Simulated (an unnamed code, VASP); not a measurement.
Given: the input of a run of the unnamed code on Ta3AsAu2O13.

input.yaml

```yaml
crystal:
  lattice:
    - [5.72385, -0.00745, -0.00403]
    - [1.30279, 6.25499, 0.00561]
    - [0.27574, 1.30074, 8.36754]
  atoms:
    - { symbol: Ta, position: [0.21713, 0.30521, 0.58431] }
    - { symbol: Ta, position: [0.03325, 0.11123, 0.99855] }
    - { symbol: Ta, position: [0.58248, 0.62145, 0.50482] }
    - { symbol: As, position: [0.58707, 0.89691, 0.83049] }
    - { symbol: Au, position: [0.58004, 0.09228, 0.18613] }
    - { symbol: Au, position: [0.04485, 0.82077, 0.44682] }
    - { symbol: O, position: [0.66201, 0.69726, 0.71088] }
    - { symbol: O, position: [0.51632, 0.13418, 0.69625] }
    - { symbol: O, position: [0.85098, 0.88773, 0.91932] }
    - { symbol: O, position: [0.34466, 0.87003, 0.94651] }
    - { symbol: O, position: [0.73015, 0.2924, 0.03095] }
    - { symbol: O, position: [0.24622, 0.21809, 0.11075] }
    - { symbol: O, position: [0.129, 0.09398, 0.49104] }
    - { symbol: O, position: [0.48032, 0.38887, 0.43499] }
    - { symbol: O, position: [0.05966, 0.26685, 0.78594] }
    - { symbol: O, position: [0.9333, 0.5324, 0.45645] }
    - { symbol: O, position: [0.49975, 0.85161, 0.34971] }
    - { symbol: O, position: [0.25256, 0.62988, 0.62473] }
    - { symbol: O, position: [0.91878, 0.95175, 0.22636] }
kpoints:
  mp_grid: { grid: [4, 4, 3] }
scf:
  occupations: { method: fermi_dirac, width: 0.05 }
hamiltonian:
  xc: pbe
  pseudopotentials: { kind: all_electron, lapw: { basis_error: 0.003 } }
output:
  forces: true
  stress: true
  eigenvalues: true
```

Potentials or basis: all-electron LAPW, scalar-relativistic.

Command:

```bash
$ dft run input.yaml --threads 8 --pin off --max-ram 24576MiB --backend cpu --events-out ev --progress --plain --runs-dir out
```

**Question.** Translate it to VASP 6.6.1. Potentials there: VASP PAW PBE potentials, release 64 (Ta_pv, As, Au, O).

**Answer.** As run (the cutoff follows the program's own potentials):

INCAR

```
PREC = Accurate
ENCUT = 520
EDIFF = 1E-7
ISMEAR = -1
SIGMA = 0.05
LREAL = Auto
LASPH = T
NELM = 100
ALGO = Normal
ISIF = 2
LWAVE = F
LCHARG = F
GGA = PE
NBANDS = 84
KPAR = 2
```

The input KPOINTS:

```
regular mesh
0
Gamma
  4 4 3
```

POSCAR

```
Ta3AsAu2O13
1.0
    5.7238500000     -0.0074500000     -0.0040300000
    1.3027900000      6.2549900000      0.0056100000
    0.2757400000      1.3007400000      8.3675400000
Ta As Au O
3 1 2 13
Direct
    0.2171300000      0.3052100000      0.5843100000
    0.0332500000      0.1112300000      0.9985500000
    0.5824800000      0.6214500000      0.5048200000
    0.5870700000      0.8969100000      0.8304900000
    0.5800400000      0.0922800000      0.1861300000
    0.0448500000      0.8207700000      0.4468200000
    0.6620100000      0.6972600000      0.7108800000
    0.5163200000      0.1341800000      0.6962500000
    0.8509800000      0.8877300000      0.9193200000
    0.3446600000      0.8700300000      0.9465100000
    0.7301500000      0.2924000000      0.0309500000
    0.2462200000      0.2180900000      0.1107500000
    0.1290000000      0.0939800000      0.4910400000
    0.4803200000      0.3888700000      0.4349900000
    0.0596600000      0.2668500000      0.7859400000
    0.9333000000      0.5324000000      0.4564500000
    0.4997500000      0.8516100000      0.3497100000
    0.2525600000      0.6298800000      0.6247300000
    0.9187800000      0.9517500000      0.2263600000
```

Potentials or basis: VASP PAW PBE potentials, release 64 (Ta_pv, As, Au, O).

Command:

```bash
$ cat potpaw_PBE.64/Ta_pv/POTCAR potpaw_PBE.64/As/POTCAR potpaw_PBE.64/Au/POTCAR potpaw_PBE.64/O/POTCAR > POTCAR
$ mpirun -np 2 vasp_std > vasp.out
```

Both were run:

|  | VASP | unnamed code | unnamed code less VASP |
| --- | --- | --- | --- |
| gap on the k mesh at the Fermi level (eV) | 1.26 | 1.29 | +0.035 |
| least direct gap on the mesh (eV) | 1.31 | 1.36 | +0.047 |
| pressure (GPa) | 0.9 | 0.1 | -0.81 |
| traceless stress, the component that is largest in VASP (GPa) | 0.13 | 0.01 | -0.115 |
| rms of the force components (eV/Å) | 0.102 | 0.007 | -0.0958 |

Atom by atom the forces differ by 0.105 eV/Å (rms over components). The unnamed code ran all-electron here, and VASP with PAW potentials.

Neither program's run includes spin-orbit coupling.

Cost of the runs:

- unnamed code: 8.6 min of wall time on 8 threads of an Intel Xeon Platinum 8488C (Sapphire Rapids), started by `dft run input.yaml --threads 8 --pin off --max-ram 24576MiB --backend cpu --events-out ev --progress --plain --runs-dir out`.

Each time is that of a single run on a shared host, so it is rough. A time includes anything else that the run computed. The unnamed code was a development build. These times show the scale of the cost.
